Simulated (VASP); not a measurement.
# Hg (I4_1/amd) in VASP: single point with PBE

Aim: the single point of Hg with PBE.

All numbers are computed with VASP 6.6.1; they aren't measurements. Logs are shortened: lines on timing, memory, paths and dates and some standing lists are left out, and cuts for length are marked.

### 1 The cell of the first run

Symmetry: I4_1/amd, No. 141, tetragonal system. The conventional cell has a = 5.828 Å, b = 5.828 Å, c = 3.102 Å, α = 90.00°, β = 90.00°, γ = 90.00°. Hg (site symmetry -4m2) has 10 Hg at 3.02 to 3.73 Å within 4.0 Å.

### 2 Single point, PBE (26.34 Å³/atom)

INCAR reads:

```
  PREC = Accurate
  ENCUT = 550
  EDIFF = 1E-6
  ISMEAR = 0
  SIGMA = 0.1
  LREAL = F
  LASPH = T
  NELM = 120
  ALGO = Normal
  ISIF = 2
  LWAVE = F
  LCHARG = F
  GGA = PE
  NBANDS = 27
  GGA_COMPAT = F
```

KPOINTS reads:

```
regular mesh
0
Gamma
  16 16 16
```

POSCAR reads:

```
Hg
1.0
   -2.9141818004      2.9141818004      1.5510465683
    2.9141818004     -2.9141818004      1.5510465683
    2.9141818004      2.9141818004     -1.5510465683
Hg
2
Direct
    0.7500000000      0.2500000000      0.5000000000
    0.0000000000      0.0000000000      0.0000000000
```

Potentials or basis: VASP PAW PBE potentials, release 64 (Hg_sv_GW).

Launch:

```bash
cat potpaw_PBE.64/Hg_sv_GW/POTCAR > POTCAR
mpirun -np 1 vasp_std > vasp.out
```

OUTCAR:

```text
PREC = Accurate
   ENCUT = 550
   EDIFF = 1E-6
   ISMEAR = 0
   LREAL = F
   LASPH = T
   NELM = 120
   ISIF = 2
   GGA = PE

 ion  position               nearest neighbor table
   1  0.750  0.250  0.500-   2 3.02   2 3.02   2 3.02   2 3.02
   2  0.000  0.000  0.000-   1 3.02   1 3.02   1 3.02   1 3.02

  LATTYP: Found a body centered tetragonal cell.
 ALAT       =     5.8283636008
 C/A-ratio  =     0.5322408396

  Lattice vectors:

 A1 = (  -2.9141818004,   2.9141818004,   1.5510465683)
 A2 = (   2.9141818004,  -2.9141818004,   1.5510465683)
 A3 = (   2.9141818004,   2.9141818004,  -1.5510465683)

Analysis of symmetry for initial positions (statically):
=====================================================================
 Subroutine PRICEL returns:
 Original cell was already a primitive cell.

 Routine SETGRP: Setting up the symmetry group for a
 body centered tetragonal supercell.

 Subroutine GETGRP returns: Found 16 space group operations
 (whereof  8 operations were pure point group operations)
 out of a pool of 16 trial point group operations.

The static configuration has the point symmetry D_2d.
 The point group associated with its full space group is D_4h.

Analysis of symmetry for dynamics (positions and initial velocities):
=====================================================================
 Subroutine PRICEL returns:
 Original cell was already a primitive cell.

 Routine SETGRP: Setting up the symmetry group for a
 body centered tetragonal supercell.

 Subroutine GETGRP returns: Found 16 space group operations
 (whereof  8 operations were pure point group operations)
 out of a pool of 16 trial point group operations.

The dynamic configuration has the point symmetry D_2d.
 The point group associated with its full space group is D_4h.

 Subroutine INISYM returns: Found 16 space group operations
 (whereof  8 operations are pure point group operations),
 and found     1 'primitive' translations

----------------------------------------------------------------------------------------

                                     Primitive cell

  volume of cell :      52.6888

  direct lattice vectors                    reciprocal lattice vectors
    -2.914181800  2.914181800  1.551046568     0.000000000  0.171574745  0.322362984
     2.914181800 -2.914181800  1.551046568     0.171574745  0.000000000  0.322362984
     2.914181800  2.914181800 -1.551046568     0.171574745  0.171574745  0.000000000

  length of vectors
     4.403482325  4.403482325  4.403482325     0.365179116  0.365179116  0.242643332

  position of ions in fractional coordinates (direct lattice)
     0.750000000  0.250000000  0.500000000
     0.000000000  0.000000000  0.000000000

  ion indices of the primitive-cell ions
   primitive index   ion index
                 1           1
                 2           2

----------------------------------------------------------------------------------------

 KPOINTS: regular mesh

Automatic generation of k-mesh.
 Grid dimensions read from file:
 generate k-points for:   16   16   16

 Generating k-lattice:

  Cartesian coordinates                     Fractional coordinates (reciprocal lattice)
     0.000000000  0.010723422  0.020147686     0.062500000 -0.000000000  0.000000000
     0.010723422  0.000000000  0.020147686    -0.000000000  0.062500000  0.000000000
     0.010723422  0.010723422  0.000000000     0.000000000  0.000000000  0.062500000

  Length of vectors
     0.022823695  0.022823695  0.015165208

  Shift w.r.t. Gamma in fractional coordinates (k-lattice)
     0.000000000  0.000000000  0.000000000

 Subroutine IBZKPT returns following result:
 ===========================================

 Found    349 irreducible k-points:

 Following reciprocal coordinates:
            Coordinates               Weight
  0.000000  0.000000  0.000000      1.000000
  0.062500 -0.000000  0.000000      8.000000
  0.125000 -0.000000  0.000000      8.000000
  0.187500 -0.000000  0.000000      8.000000
  0.250000 -0.000000  0.000000      8.000000
  0.312500 -0.000000  0.000000      8.000000
[... 16 lines left out ...]
 -0.125000  0.062500 -0.000000     16.000000
 -0.062500  0.062500  0.000000      4.000000
 [... further k-points ...]
   k-points           NKPTS =    349   k-points in BZ     NKDIM =    349   number of bands    NBANDS=     27
   number of dos      NEDOS =    301   number of ions     NIONS =      2
   total plane-waves  NPLWV =  46656
   dimension x,y,z NGX =    36 NGY =   36 NGZ =   36
   dimension x,y,z NGXF=    72 NGYF=   72 NGZF=   72
   ions per type =               2
   NGX,Y,Z   is equivalent  to a cutoff of  13.59, 13.59, 13.59 a.u.
   NGXF,Y,Z  is equivalent  to a cutoff of  27.18, 27.18, 27.18 a.u.
 SYSTEM =  unknown system
   PREC   = accura    normal or accurate (medium, high low for compatibility)
   ISTART =      0    job   : 0-new  1-cont  2-samecut
   ICHARG =      2    charge: 1-file 2-atom 10-const
   ISPIN  =      1    spin polarized calculation?
   LNONCOLLINEAR =      F non collinear calculations
   LSORBIT =      F    spin-orbit coupling
   LASPH  =      T    aspherical Exc in radial PAW
   ENCUT  =  550.0 eV  40.42 Ry    6.36 a.u.   8.42  8.42  8.42*2*pi/ulx,y,z
   NELM   =    120;   NELMIN=  2; NELMDL= -5     # of ELM steps
   EDIFF  = 0.1E-05   stopping-criterion for ELM
   LREAL  =      F    real-space projection
   EDIFFG = 0.1E-04   stopping-criterion for IOM
   NSW    =      0    number of steps for IOM
   IBRION =     -1    ionic relax: 0-MD 1-quasi-New 2-CG
   NFREE  =      0    steps in history (QN), initial steepest desc. (CG)
   ISIF   =      2    stress and relaxation
   ISYM   =      2    0-nonsym 1-usesym 2-fastsym
   POTIM  = 0.5000    time-step for ionic-motion
   TEBEG  =    0.0;   TEEND  =   0.0 temperature during run
   PSTRESS=    0.0 pullay stress
   NELECT =      40.0000    total number of electrons
   NUPDOWN=      -1.0000    fix difference up-down
   EMIN   =  10.00;   EMAX   =-10.00  energy-range for DOS
   EFERMI =   0.00;   METHOD = LEGACY
   ISMEAR =     0;   SIGMA  =   0.10  broadening in eV -4-tet -1-fermi 0-gaus
   EFERMI_NEDOS =   21; number of points for ismear=-14 and -15
   IALGO  =     38    algorithm
   IMIX   =      4    mixing-type and parameters
     AMIX     =   0.40;   BMIX     =  1.00
     AMIX_MAG =   1.60;   BMIX_MAG =  1.00
  volume/ion in A,a.u.               =      26.34       177.78
  Fermi-wavevector in a.u.,A,eV,Ry     =   1.493443  2.822199 30.346073  2.230373
  Thomas-Fermi vector in A             =   2.605843
   LORBIT       =      0    0 simple, 1 ext, 2 COOP (PROOUT), +10 PAW based schemes
   GGA     = PE    functional components
   LHFCALC =     F    Hartree Fock is set to
   AEXX    =    0.0000 exact exchange contribution
   IVDW    =     0    specifies the selected vdW correction
   LEPSILON=     F    determine dielectric tensor
   LRPA    =     F    only Hartree local field effects (RPA)
 non-spin polarized calculation
 Gauss-broadening in eV      SIGMA  =   0.10
  energy-cutoff  :      550.00
  volume of cell :       52.69
 maximum number of plane-waves:      1564
 NGX is ok and might be reduce to    36

 number of electron      39.9999999 magnetization

 Free energy of the ion-electron system (eV)
  ---------------------------------------------------
  ext. energy  EPLUGINS =         0.00000000
  ---------------------------------------------------
  free energy    TOTEN  =        -0.32969465 eV

  energy without entropy =       -0.32732973  energy(sigma->0) =       -0.32851219

 E-fermi :   4.9947     XC(G=0): -10.6190

 val. band max:        4.9942617102   @ k =  -0.2500  -0.3125   0.1250
 cond. band min:       4.9973162349   @ k =   0.3125   0.1875   0.1875
 fundamental gap:      0.0030545247
 Fermi energy:         4.9947052797

 k-point     1 :       0.0000    0.0000    0.0000
  band No.  band energies     occupation
      1    -109.9446      2.00000
      2    -109.9422      2.00000
      3     -58.3026      2.00000
      4     -58.3026      2.00000
      5     -58.2656      2.00000
      6     -58.2645      2.00000
[... 19 lines left out ...]
     26      18.1684      0.00000
     27      18.2252      0.00000

 k-point     2 :       0.0625   -0.0000    0.0000
  band No.  band energies     occupation
      1    -109.9445      2.00000
      2    -109.9422      2.00000
      3     -58.3025      2.00000
      4     -58.3021      2.00000
      5     -58.2671      2.00000
      6     -58.2658      2.00000
[... 19 lines left out ...]
     26      17.1851      0.00000
     27      17.3633      0.00000

 k-point     3 :       0.1250   -0.0000    0.0000
  band No.  band energies     occupation
      1    -109.9444      2.00000
      2    -109.9422      2.00000
      3     -58.3023      2.00000
      4     -58.3007      2.00000
      5     -58.2708      2.00000
      6     -58.2692      2.00000
[... 19 lines left out ...]
     26      15.8566      0.00000
     27      16.0026      0.00000

 k-point     4 :       0.1875   -0.0000    0.0000
  band No.  band energies     occupation
      1    -109.9442      2.00000
      2    -109.9421      2.00000
      3     -58.3021      2.00000
      4     -58.2987      2.00000
      5     -58.2759      2.00000
      6     -58.2739      2.00000
[... 19 lines left out ...]
     26      14.7353      0.00000
     27      15.6357      0.00000
[... 516 lines left out ...]
      4     -58.2990      2.00000
      5     -58.2720      2.00000
      6     -58.2690      2.00000
[... 19 lines left out ...]
     26      15.6536      0.00000
     27      16.0261      0.00000

 k-point    23 :      -0.1250    0.0625   -0.0000
  band No.  band energies     occupation
      1    -109.9445      2.00000
      2    -109.9422      2.00000
      3     -58.3022      2.00000
      4     -58.3010      2.00000
      5     -58.2683      2.00000
      6     -58.2656      2.00000
[... 19 lines left out ...]
     26      16.8148      0.00000
     27      17.1709      0.00000

 k-point    24 :      -0.0625    0.0625    0.0000
  band No.  band energies     occupation
      1    -109.9446      2.00000
      2    -109.9422      2.00000
      3     -58.3023      2.00000
      4     -58.3022      2.00000
      5     -58.2665      2.00000
      6     -58.2645      2.00000
[... 19 lines left out ...]
     26      17.9820      0.00000
     27      18.0140      0.00000

 [... further k-points ...]

------------------------ aborting loop because EDIFF is reached ----------------------------------------

  FORCE on cell =-STRESS in cart. coord.  units (eV):
  Direction    XX          YY          ZZ          XY          YZ          ZX
  --------------------------------------------------------------------------------------
  -------------------------------------------------------------------------------------
  Total        0.6593654      0.6593654      0.6219342      0.0000000     -0.0000000      0.0000000
  in kB       20.0501960     20.0501960     18.9119746      0.0000000     -0.0000000      0.0000000
  external PRESSURE =      19.6707889 kB  Pullay stress =       0.0000000 kB

 VOLUME and BASIS-vectors are now :
 -----------------------------------------------------------------------------
  energy-cutoff  :      550.00
  volume of cell :       52.69
      direct lattice vectors                 reciprocal lattice vectors
    -2.914181800  2.914181800  1.551046568     0.000000000  0.171574745  0.322362984
     2.914181800 -2.914181800  1.551046568     0.171574745  0.000000000  0.322362984
     2.914181800  2.914181800 -1.551046568     0.171574745  0.171574745  0.000000000

 POSITION                                       TOTAL-FORCE (eV/Angst)
 -----------------------------------------------------------------------------------
     -0.00000      2.91418      0.77552         0.000000     -0.000000     -0.000000
      0.00000      0.00000      0.00000        -0.000000      0.000000      0.000000
 -----------------------------------------------------------------------------------
    total drift:                               -0.000000      0.000000     -0.000000

  FREE ENERGIE OF THE ION-ELECTRON SYSTEM (eV)
  ---------------------------------------------------
  free  energy   TOTEN  =        -0.3296946533 eV

  energy  without entropy=       -0.3273297278  energy(sigma->0) =       -0.32851219
```

Wall time 14 min (1 thread of Intel Xeon Platinum 8375C at 2.90GHz (Ice Lake), shared host); peak memory 0.6 GiB.

Results:

```yaml
Free_energy: -0.3297 eV
Pressure: 2.0 GPa
Band_gap_on_the_k_mesh: zero (bands 20 and 21 overlap by 4.16 eV)
```

Levels at points of the mesh, in eV from the Fermi level:
```csv
k point,band 16,band 17,band 18,band 19,band 20,band 21,band 22,band 23,band 24,band 25
"(0.00, 0.00, 0.00)",-6.30,-6.30,-5.91,-5.48,1.21,1.81,1.81,7.72,10.73,10.73
"(0.50, 0.00, 0.00)",-6.05,-5.95,-5.71,-2.15,-1.68,2.37,2.37,3.30,7.31,7.44
"(0.50, 0.50, 0.00)",-6.34,-6.07,-6.07,-5.35,-5.35,5.56,5.56,6.07,6.07,10.87
"(0.50, 0.50, 0.50)",-6.29,-6.26,-6.26,-2.65,-2.65,-1.67,-1.67,10.58,10.58,14.84
```

Caveat: spin-orbit coupling is left out, which moves the levels of the heavy elements.
